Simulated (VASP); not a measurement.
Ag: single point with PBEsol

The system is Ag.

```
Ag
1.0
     2.58231    0.00000    0.00000
    -1.29116    2.23635    0.00000
     0.00000    0.00000    2.48901
Ag
1
Cartesian
  0.0000 0.0000 0.0000
```

This isn't the form of Ag at room conditions, which is fcc.

| Item | Value |
| --- | --- |
| Program | VASP 6.6.1 |
| Task | single point |
| Functional | PBEsol |
| Potentials or basis | VASP PAW PBE potentials, release 64 (Ag) |
| Cutoff | 500 eV |
| k mesh | 17 × 17 × 16 |
| Occupations | fermi-dirac, width 0.1 eV |
| Spin | no spin polarisation |

```json
{
  "Pressure": "43.3 GPa",
  "Band gap on the k mesh": "zero (an odd number of electrons rules out a gap without spin polarisation)"
}
```

Stress tensor (GPa, compression positive):
```
43.36  0.00  0.00
 0.00 43.36  0.00
 0.00  0.00 43.25
```

Levels at points of the mesh, in eV from the Fermi level:
```tsv
k point	band 3	band 4	band 5	band 6	band 7	band 8	band 9	band 10
(0.00, 0.00, 0.00)	-5.61	-5.61	-2.85	-2.85	15.38	16.70	22.20	22.20
(0.00, 0.00, 0.50)	-5.26	-4.35	-4.35	-2.11	2.87	20.02	23.29	23.29
```

It took 24 s on 1 thread of Intel Xeon 8259CL, on a shared host, peak memory 0.16 GiB.

Caveat: the cell stands under pressure; the PAW data sets were made with another functional, which shifts forces and pressure a little.
